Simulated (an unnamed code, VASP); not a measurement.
One calculation of Ti, two programs

```xyz
2
Lattice="2.8671 0.0000 0.0000 -1.4335 2.4829 0.0000 0.0000 0.0000 4.5198" Properties=species:S:1:pos:R:3 pbc="T T T"
Ti    0.0000    1.6553    1.1299
Ti    1.4335    0.8276    3.3898
```

Alike in both runs: task relaxation of cell and atoms; functional LDA; k mesh 15 × 15 × 8; occupations gaussian, width 0.1 eV; no spin polarisation.

|  | VASP | unnamed code |
| --- | --- | --- |
| version | VASP 6.6.1 | unnamed code |
| potentials or method | VASP PAW LDA potentials, release 64 (Ti_sv), cutoff 600 eV | scalar-relativistic, plane waves, PAW |
| valence electrons in the cell | 24 | 24 |

The unnamed code gave:

| Item | Value |
| --- | --- |
| gap on the k mesh at the Fermi level, each at its own relaxed structure (eV) | none |
| relaxed volume (Å³/atom) | 16.10 |
| relaxed cell length with the largest relative difference (Å) | 2.866 |

Task: What did VASP give for the same quantities?

Result: gap on the k mesh at the Fermi level, each at its own relaxed structure (eV): none; relaxed volume (Å³/atom): 16.08; relaxed cell length with the largest relative difference (Å): 2.864.

LDA's correlation is that of Perdew and Zunger in VASP and of Perdew and Wang (1992) in the unnamed code. A gap of «none» marks a metal or a gap that the smearing closes.

Time and hardware:

- unnamed code: 7.2 s of wall time on 4 threads of an Arm Neoverse V2, started by `dft run input.yaml --threads 4 --pin off --max-ram 10240MiB --backend cpu --events-out ev --progress --plain --runs-dir out`.

Each run was timed once on a shared host, so it is rough. The unnamed code's time covers its whole relaxation, of 4 steps. The unnamed code was a development build. These times show the scale of the cost.
